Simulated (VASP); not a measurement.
# GaSb3 (C2/m) in VASP: notebook

Runs on GaSb3. Level: PBEsol+D3(BJ). Tasks: single point.

Everything below comes from runs of VASP 6.6.1. Logs are shortened: lines on timing, memory, paths and dates and some standing lists are left out, and cuts for length are marked.

### Step 1. The cell of the first run

The structure is monoclinic, space group C2/m (No. 12). The conventional cell has a = 7.076 Å, b = 7.076 Å, c = 5.037 Å, α = 90.00°, β = 134.62°, γ = 90.00°. Within 4.0 Å of Ga (site symmetry 2/m) lie 14 Sb at 3.01 to 3.59 Å. Sb (site symmetry 2) has 4 Ga at 3.01 to 3.15 Å and 10 Sb at 3.01 to 3.78 Å within 4.0 Å. Within 4.0 Å of Sb (site symmetry 2/m) lie 8 Sb at 3.01 to 3.15 Å and 6 Ga at 3.54 to 3.59 Å.

### Step 2. Single point, PBEsol+D3(BJ) (atoms displaced along a vibrational mode, the cell strained)

The input, INCAR:

```
PREC = Accurate ; ENCUT = 520
EDIFF = 1E-6 ; ISMEAR = 0
SIGMA = 0.15 ; LREAL = False
LASPH = True ; NELM = 100
ALGO = Normal ; ISIF = 2
LWAVE = False ; LCHARG = True
GGA = PS ; IVDW = 12
LELF = True ; LVHAR = True
NBANDS = 22
```

The input, KPOINTS:

```
regular mesh
0
Gamma
  10 10 10
```

The input, POSCAR:

```
GaSb3
1.0
    0.0000000000      3.5380821813      3.5857729617
    3.5380821813      0.0000000000      3.5857729617
    3.5380821813      3.5380821813      0.0000000000
Ga Sb
1 3
Direct
    0.0000000000      0.0000000000      0.0000000000
    0.2671511138      0.2328488862      0.2328488862
    0.7328488862      0.7671511138      0.7671511138
    0.5000000000      0.5000000000      0.5000000000
```

Potentials or basis: VASP PAW PBE potentials, release 64 (Ga_d, Sb).

The run is started by

```bash
> cat potpaw_PBE.64/Ga_d/POTCAR potpaw_PBE.64/Sb/POTCAR > POTCAR
> mpirun -np 1 vasp_std > vasp.out
```

OUTCAR:

```text
PREC = Accurate
   ENCUT = 520
   EDIFF = 1E-6
   ISMEAR = 0
   LREAL = False
   LASPH = True
   NELM = 100
   ISIF = 2
   GGA = PS
   IVDW = 12
 IVDW          = 12

 ion  position               nearest neighbor table
   1  0.000  0.000  0.000-   3 3.01   2 3.01   3 3.01   2 3.01   3 3.15   2 3.15   2 3.15   3 3.15

   2  0.267  0.233  0.233-   1 3.01   4 3.01   4 3.01   1 3.01   4 3.15   1 3.15   1 3.15   4 3.15
                             3 3.30   3 3.55   3 3.55   3 3.59   3 3.59   3 3.78
   3  0.733  0.767  0.767-   4 3.01   4 3.01   1 3.01   1 3.01   4 3.15   1 3.15   1 3.15   4 3.15
                             2 3.30   2 3.55   2 3.55   2 3.59   2 3.59   2 3.78
   4  0.500  0.500  0.500-   2 3.01   2 3.01   3 3.01   3 3.01   3 3.15   2 3.15   2 3.15   3 3.15

  LATTYP: Found a body centered tetragonal cell.
 ALAT       =     5.0036038056
 C/A-ratio  =     1.4332761350

  Lattice vectors:

 A1 = (  -3.5380821813,   0.0000000000,   3.5857729617)
 A2 = (   3.5380821813,   0.0000000000,   3.5857729617)
 A3 = (   0.0000000000,   3.5380821813,  -3.5857729617)

Analysis of symmetry for initial positions (statically):
=====================================================================
 Subroutine PRICEL returns:
 Original cell was already a primitive cell.

 Routine SETGRP: Setting up the symmetry group for a
 body centered tetragonal supercell.

 Subroutine GETGRP returns: Found  4 space group operations
 (whereof  4 operations were pure point group operations)
 out of a pool of 16 trial point group operations.

The static configuration has the point symmetry C_2h.

Analysis of symmetry for dynamics (positions and initial velocities):
=====================================================================
 Subroutine PRICEL returns:
 Original cell was already a primitive cell.

 Routine SETGRP: Setting up the symmetry group for a
 body centered tetragonal supercell.

 Subroutine GETGRP returns: Found  4 space group operations
 (whereof  4 operations were pure point group operations)
 out of a pool of 16 trial point group operations.

The dynamic configuration has the point symmetry C_2h.

 Subroutine INISYM returns: Found  4 space group operations
 (whereof  4 operations are pure point group operations),
 and found     1 'primitive' translations

----------------------------------------------------------------------------------------

                                     Primitive cell

  volume of cell :      89.7736

  direct lattice vectors                    reciprocal lattice vectors
     0.000000000  3.538082181  3.585772962    -0.141319499  0.141319499  0.139439949
     3.538082181  0.000000000  3.585772962     0.141319499 -0.141319499  0.139439949
     3.538082181  3.538082181  0.000000000     0.141319499  0.141319499 -0.139439949

  length of vectors
     5.037439156  5.037439156  5.003603806     0.243692226  0.243692226  0.243692226

  position of ions in fractional coordinates (direct lattice)
     0.000000000  0.000000000  0.000000000
     0.267151114  0.232848886  0.232848886
     0.732848886  0.767151114  0.767151114
     0.500000000  0.500000000  0.500000000

  ion indices of the primitive-cell ions
   primitive index   ion index
                 1           1
                 2           2
                 3           3
                 4           4

----------------------------------------------------------------------------------------

 KPOINTS: regular mesh

Automatic generation of k-mesh.
 Grid dimensions read from file:
 generate k-points for:   10   10   10

 Generating k-lattice:

  Cartesian coordinates                     Fractional coordinates (reciprocal lattice)
    -0.014131950  0.014131950  0.013943995     0.100000000  0.000000000  0.000000000
     0.014131950 -0.014131950  0.013943995     0.000000000  0.100000000  0.000000000
     0.014131950  0.014131950 -0.013943995    -0.000000000 -0.000000000  0.100000000

  Length of vectors
     0.024369223  0.024369223  0.024369223

  Shift w.r.t. Gamma in fractional coordinates (k-lattice)
     0.000000000  0.000000000  0.000000000

 Subroutine IBZKPT returns following result:
 ===========================================

 Found    282 irreducible k-points:

 Following reciprocal coordinates:
            Coordinates               Weight
  0.000000  0.000000  0.000000      1.000000
  0.100000  0.000000  0.000000      4.000000
  0.000000  0.000000 -0.100000      4.000000
  0.200000  0.000000  0.000000      4.000000
  0.000000  0.000000 -0.200000      4.000000
  0.300000  0.000000  0.000000      4.000000
[... 16 lines left out ...]
 -0.300000  0.100000  0.000000      4.000000
  0.100000  0.100000  0.400000      4.000000
 [... further k-points ...]
   k-points           NKPTS =    282   k-points in BZ     NKDIM =    282   number of bands    NBANDS=     22
   number of dos      NEDOS =    301   number of ions     NIONS =      4
   total plane-waves  NPLWV =  64000
   dimension x,y,z NGX =    40 NGY =   40 NGZ =   40
   dimension x,y,z NGXF=    80 NGYF=   80 NGZF=   80
   ions per type =               1   3
   NGX,Y,Z   is equivalent  to a cutoff of  13.20, 13.20, 13.29 a.u.
   NGXF,Y,Z  is equivalent  to a cutoff of  26.40, 26.40, 26.58 a.u.
 SYSTEM =  unknown system
   PREC   = accura    normal or accurate (medium, high low for compatibility)
   ISTART =      0    job   : 0-new  1-cont  2-samecut
   ICHARG =      2    charge: 1-file 2-atom 10-const
   ISPIN  =      1    spin polarized calculation?
   LNONCOLLINEAR =      F non collinear calculations
   LSORBIT =      F    spin-orbit coupling
   LASPH  =      T    aspherical Exc in radial PAW
   ENCUT  =  520.0 eV  38.22 Ry    6.18 a.u.   9.37  9.37  9.30*2*pi/ulx,y,z
   NELM   =    100;   NELMIN=  2; NELMDL= -5     # of ELM steps
   EDIFF  = 0.1E-05   stopping-criterion for ELM
   LREAL  =      F    real-space projection
   EDIFFG = 0.1E-04   stopping-criterion for IOM
   NSW    =      0    number of steps for IOM
   IBRION =     -1    ionic relax: 0-MD 1-quasi-New 2-CG
   NFREE  =      0    steps in history (QN), initial steepest desc. (CG)
   ISIF   =      2    stress and relaxation
   ISYM   =      2    0-nonsym 1-usesym 2-fastsym
   POTIM  = 0.5000    time-step for ionic-motion
   TEBEG  =    0.0;   TEEND  =   0.0 temperature during run
   PSTRESS=    0.0 pullay stress
   NELECT =      28.0000    total number of electrons
   NUPDOWN=      -1.0000    fix difference up-down
   EMIN   =  10.00;   EMAX   =-10.00  energy-range for DOS
   EFERMI =   0.00;   METHOD = LEGACY
   ISMEAR =     0;   SIGMA  =   0.15  broadening in eV -4-tet -1-fermi 0-gaus
   EFERMI_NEDOS =   21; number of points for ismear=-14 and -15
   IALGO  =     38    algorithm
   IMIX   =      4    mixing-type and parameters
     AMIX     =   0.40;   BMIX     =  1.00
     AMIX_MAG =   1.60;   BMIX_MAG =  1.00
  volume/ion in A,a.u.               =      22.44       151.46
  Fermi-wavevector in a.u.,A,eV,Ry     =   1.110226  2.098022 16.770558  1.232601
  Thomas-Fermi vector in A             =   2.246775
   LORBIT       =      0    0 simple, 1 ext, 2 COOP (PROOUT), +10 PAW based schemes
   GGA     = PS    functional components
   LHFCALC =     F    Hartree Fock is set to
   AEXX    =    0.0000 exact exchange contribution
   IVDW    =    12    specifies the selected vdW correction
   LEPSILON=     F    determine dielectric tensor
   LRPA    =     F    only Hartree local field effects (RPA)
 non-spin polarized calculation
 Gauss-broadening in eV      SIGMA  =   0.15
  energy-cutoff  :      520.00
  volume of cell :       89.77
 maximum number of plane-waves:      2437
 NGX is ok and might be reduce to    40

 number of electron      28.0000006 magnetization

 Free energy of the ion-electron system (eV)
  ---------------------------------------------------
  ext. energy  EPLUGINS =         0.00000000
  ---------------------------------------------------
  free energy    TOTEN  =       -16.20241364 eV

  energy without entropy =      -16.18580997  energy(sigma->0) =      -16.19411180

 E-fermi :   9.0797     XC(G=0): -10.9484

 val. band max:        9.0557684661   @ k =   0.4000   0.4000  -0.1000
 cond. band min:       9.0804434651   @ k =   0.5000   0.3000   0.1000
 fundamental gap:      0.0246749990
 Fermi energy:         9.0797385673

 k-point     1 :       0.0000    0.0000    0.0000
  band No.  band energies     occupation
      1      -5.6708      2.00000
      2      -5.6659      2.00000
      3      -5.6632      2.00000
      4      -5.6445      2.00000
      5      -5.6422      2.00000
      6      -4.4930      2.00000
[... 14 lines left out ...]
     21      17.0896      0.00000
     22      17.2656      0.00000

 k-point     2 :       0.1000    0.0000    0.0000
  band No.  band energies     occupation
      1      -5.6700      2.00000
      2      -5.6665      2.00000
      3      -5.6628      2.00000
      4      -5.6447      2.00000
      5      -5.6423      2.00000
      6      -4.4079      2.00000
[... 14 lines left out ...]
     21      16.3919      0.00000
     22      16.8834      0.00000

 k-point     3 :       0.0000    0.0000   -0.1000
  band No.  band energies     occupation
      1      -5.6713      2.00000
      2      -5.6655      2.00000
      3      -5.6635      2.00000
      4      -5.6446      2.00000
      5      -5.6424      2.00000
      6      -4.4026      2.00000
[... 14 lines left out ...]
     21      16.2842      0.00000
     22      16.9322      0.00000
[... 476 lines left out ...]
 k-point    23 :      -0.3000    0.1000    0.0000
  band No.  band energies     occupation
      1      -5.6736      2.00000
      2      -5.6648      2.00000
      3      -5.6605      2.00000
      4      -5.6459      2.00000
      5      -5.6432      2.00000
      6      -3.4843      2.00000
[... 14 lines left out ...]
     21      14.9144      0.00000
     22      15.5098      0.00000

 k-point    24 :       0.1000    0.1000    0.4000
  band No.  band energies     occupation
      1      -5.6777      2.00000
      2      -5.6634      2.00000
      3      -5.6615      2.00000
      4      -5.6460      2.00000
      5      -5.6436      2.00000
      6      -3.4169      2.00000
[... 14 lines left out ...]
     21      14.8526      0.00000
     22      15.4598      0.00000

 [... further k-points ...]

------------------------ aborting loop because EDIFF is reached ----------------------------------------

 Edisp (eV)   -2.02933

 E8    (eV) :    -1.3964

  FORCE on cell =-STRESS in cart. coord.  units (eV):
  Direction    XX          YY          ZZ          XY          YZ          ZX
  --------------------------------------------------------------------------------------
  -------------------------------------------------------------------------------------
  Total       1.90231     1.70372     1.23661     0.00000    -0.65950     0.00000
  in kB      33.95022    30.40606    22.06965     0.00000   -11.76998     0.00000
  external pressure =       28.81 kB  Pullay stress =        0.00 kB

 VOLUME and BASIS-vectors are now :
 -----------------------------------------------------------------------------
  energy-cutoff  :      520.00
  volume of cell :       89.77
      direct lattice vectors                 reciprocal lattice vectors
     0.000000000  3.538082181  3.585772962    -0.141319499  0.141319499  0.139439949
     3.538082181  0.000000000  3.585772962     0.141319499 -0.141319499  0.139439949
     3.538082181  3.538082181  0.000000000     0.141319499  0.141319499 -0.139439949

 POSITION                                       TOTAL-FORCE (eV/Angst)
 -----------------------------------------------------------------------------------
      0.00000      0.00000      0.00000         0.000000      0.000000     -0.000000
      1.64768      1.76904      1.79289         0.643594      0.000000      0.000000
      5.42849      5.30712      5.37866        -0.643594      0.000000     -0.000000
      3.53808      3.53808      3.58577        -0.000000      0.000000      0.000000
 -----------------------------------------------------------------------------------
    total drift:                                0.000000     -0.000000     -0.000000

  FREE ENERGIE OF THE ION-ELECTRON SYSTEM (eV)
  ---------------------------------------------------
  free  energy   TOTEN  =       -18.2317392611 eV

  energy  without entropy=      -18.2151355888  energy(sigma->0) =      -18.22343742
```

It took 3.5 min on 1 thread of Intel Xeon 6975P-C (Granite Rapids), shared host; peak memory 0.63 GiB.

What came out:

```
Free energy                : -18.2317 eV
Pressure                   : 2.9 GPa
Largest force              : 0.644 eV/Å
Band gap on the k mesh     : zero (bands 14 and 15 overlap by 4.26 eV)
Dispersion energy per atom : -0.507 eV
```

Forces in eV/Å, atoms in the order of the input:
```
Ga   0.000  0.000  0.000
Sb   0.644  0.000  0.000
Sb  -0.644  0.000  0.000
Sb   0.000  0.000  0.000
```

Levels at points of the mesh, in eV from the Fermi level:
| k point | band 12 | band 13 | band 14 | band 15 | band 16 | band 17 |
| --- | --- | --- | --- | --- | --- | --- |
| (0.00, 0.00, 0.00) | -2.88 | -2.72 | -2.42 | -2.42 | -1.39 | -0.79 |
| (0.50, 0.00, 0.00) | -3.50 | -2.86 | 0.21 | 0.23 | 2.33 | 2.70 |
| (0.00, 0.00, 0.50) | -3.35 | -2.61 | -0.17 | 0.50 | 2.06 | 2.23 |
| (0.50, 0.50, 0.00) | 1.28 | 1.33 | 1.45 | 1.82 | 1.86 | 2.15 |
| (0.50, 0.00, 0.50) | 1.16 | 1.19 | 1.53 | 1.65 | 1.98 | 1.99 |
| (0.00, 0.50, 0.50) | 1.17 | 1.23 | 1.46 | 1.47 | 1.98 | 2.32 |

Caveat: the cell differs from its parent crystal (atoms displaced along a vibrational mode, the cell strained); the PAW data sets were made with another functional, which shifts forces and pressure a little; spin-orbit coupling is left out, which moves the levels of the heavy elements.

### Step 3. Single point, PBEsol+D3(BJ) (atoms displaced along a vibrational mode, the cell strained)

The input, INCAR:

```
  PREC = Accurate
  ENCUT = 520
  EDIFF = 1E-7
  ISMEAR = 0
  SIGMA = 0.15
  LREAL = F
  LASPH = T
  NELM = 80
  ALGO = Normal
  ISIF = 2
  LWAVE = F
  LCHARG = F
  GGA = PS
  IVDW = 12
  NBANDS = 22
```

KPOINTS is that of step 2.

The input, POSCAR:

```
GaSb3
1.0
    0.0000000000      3.5380821813      3.5857729617
    3.5380821813      0.0000000000      3.5857729617
    3.5380821813      3.5380821813      0.0000000000
Ga Sb
1 3
Direct
    0.0000000000      0.0000000000      0.0000000000
    0.2557170379      0.2442829621      0.2442829621
    0.7442829621      0.7557170379      0.7557170379
    0.5000000000      0.5000000000      0.5000000000
```

Potentials or basis: VASP PAW PBE potentials, release 64 (Ga_d, Sb).

The run is started by

```bash
> cat potpaw_PBE.64/Ga_d/POTCAR potpaw_PBE.64/Sb/POTCAR > POTCAR
> mpirun -np 1 vasp_std > vasp.out
```

Wall time 4.1 min (1 thread of Intel Xeon 6975P-C (Granite Rapids), shared host); peak memory 0.63 GiB.

The run converged. Its results:

| Item | Value |
| --- | --- |
| Free energy | -18.2985 eV |
| Pressure | 2.3 GPa |
| Largest force | 0.196 eV/Å |
| Band gap on the k mesh | zero (bands 14 and 15 overlap by 4.22 eV) |
| Dispersion energy per atom | -0.507 eV |

Forces on the atoms (eV/Å):
```
Ga   0.000  0.000  0.000
Sb   0.196  0.000  0.000
Sb  -0.196  0.000  0.000
Sb   0.000  0.000  0.000
```

Stress tensor (GPa, compression positive):
```
 2.68  0.00  0.00
 0.00  2.64 -0.39
 0.00 -0.39  1.69
```

Levels at points of the mesh, in eV from the Fermi level:
```
           k point  band 11  band 12  band 13  band 14  band 15  band 16  band 17  band 18
(0.00, 0.00, 0.00)    -2.91    -2.91    -2.74    -2.62    -2.44    -1.11    -0.84    -0.74
(0.50, 0.00, 0.00)    -3.92    -3.21    -3.01     0.09     0.32     2.30     2.50     3.03
(0.00, 0.00, 0.50)    -3.97    -3.18    -2.91    -0.03     0.41     2.22     2.34     3.04
(0.50, 0.50, 0.00)    -5.94     1.33     1.36     1.38     1.78     2.14     2.21     2.53
(0.50, 0.00, 0.50)    -5.97     1.18     1.23     1.45     1.61     2.04     2.24     2.69
(0.00, 0.50, 0.50)    -5.96     1.18     1.23     1.44     1.59     2.04     2.31     2.63
```

Caveat: the cell differs from its parent crystal (atoms displaced along a vibrational mode, the cell strained); the PAW data sets were made with another functional, which shifts forces and pressure a little; spin-orbit coupling is left out, which moves the levels of the heavy elements.

### Step 4. Single point, PBEsol+D3(BJ) (atoms displaced along a vibrational mode, the cell strained)

The input, INCAR:

```
SYSTEM = GaSb3
ALGO = Normal
EDIFF = 1E-7
ENCUT = 520
GGA = PS
ISIF = 2
ISMEAR = 0
IVDW = 12
LASPH = .True.
LCHARG = .False.
LREAL = .False.
LWAVE = .False.
NBANDS = 22
NELM = 80
PREC = Accurate
SIGMA = 0.15
```

The input, KPOINTS:

```
k-points
0
Gamma
  10 10 10
  0 0 0
```

The input, POSCAR:

```
GaSb3
1.0
    0.0000000000      3.5380821813      3.5857729617
    3.5380821813      0.0000000000      3.5857729617
    3.5380821813      3.5380821813      0.0000000000
Ga Sb
1 3
Direct
    0.0000000000      0.0000000000      0.0000000000
    0.2614340758      0.2385659242      0.2385659242
    0.7385659242      0.7614340758      0.7614340758
    0.5000000000      0.5000000000      0.5000000000
```

The run is started by

```bash
> cat potpaw_PBE.64/Ga_d/POTCAR potpaw_PBE.64/Sb/POTCAR > POTCAR
> mpirun -np 1 vasp_std > vasp.out
```

Wall time 4 min (1 thread of Intel Xeon 6975P-C (Granite Rapids), shared host); peak memory 0.64 GiB.

Results (log left out):

```yaml
Free_energy: -18.2742 eV
Pressure: 2.5 GPa
Largest_force: 0.410 eV/Å
Band_gap_on_the_k_mesh: zero (bands 14 and 15 overlap by 4.24 eV)
Dispersion_energy_per_atom: -0.507 eV
```

Forces in eV/Å, atoms in the order of the input:
```
Ga   0.000  0.000  0.000
Sb   0.410  0.000  0.000
Sb  -0.410  0.000  0.000
Sb   0.000  0.000  0.000
```

Stress tensor (GPa, compression positive):
```
 2.96  0.00  0.00
 0.00  2.79 -0.79
 0.00 -0.79  1.90
```

Levels at points of the mesh, in eV from the Fermi level:
| k point | band 12 | band 13 | band 14 | band 15 | band 16 | band 17 |
| --- | --- | --- | --- | --- | --- | --- |
| (0.00, 0.00, 0.00) | -2.89 | -2.73 | -2.51 | -2.43 | -1.25 | -0.82 |
| (0.50, 0.00, 0.00) | -3.35 | -2.93 | 0.15 | 0.28 | 2.32 | 2.60 |
| (0.00, 0.00, 0.50) | -3.26 | -2.76 | -0.10 | 0.46 | 2.15 | 2.28 |
| (0.50, 0.50, 0.00) | 1.31 | 1.36 | 1.41 | 1.80 | 2.01 | 2.19 |
| (0.50, 0.00, 0.50) | 1.17 | 1.22 | 1.48 | 1.63 | 2.02 | 2.12 |
| (0.00, 0.50, 0.50) | 1.18 | 1.24 | 1.45 | 1.55 | 2.02 | 2.32 |

Caveat: the cell differs from its parent crystal (atoms displaced along a vibrational mode, the cell strained); the PAW data sets were made with another functional, which shifts forces and pressure a little; spin-orbit coupling is left out, which moves the levels of the heavy elements.

### Step 5. The runs side by side

| cell | gap on the mesh (eV) | pressure (GPa) | largest force (eV/Å) |
| --- | --- | --- | --- |
| as given, atomic positions A | none | 2.9 | 0.64 |
| as given, atomic positions B | none | 2.3 | 0.20 |
| as given, atomic positions C | none | 2.5 | 0.41 |

Alike in all rows: task single point; level PBEsol+D3(BJ); potentials or basis VASP PAW PBE potentials, release 64 (Ga_d, Sb); no spin polarisation; k mesh 10 × 10 × 10; cutoff (eV) 520; smearing gaussian 0.15 eV.

Caveats: the PAW data sets were made with another functional, which shifts forces and pressure a little; spin-orbit coupling is left out, which moves the levels of the heavy elements.

Total energies depend on the potentials used, so only differences within one code and one set of settings carry meaning.

The gap in the log of VASP goes by the Fermi energy; the results here count the filled bands.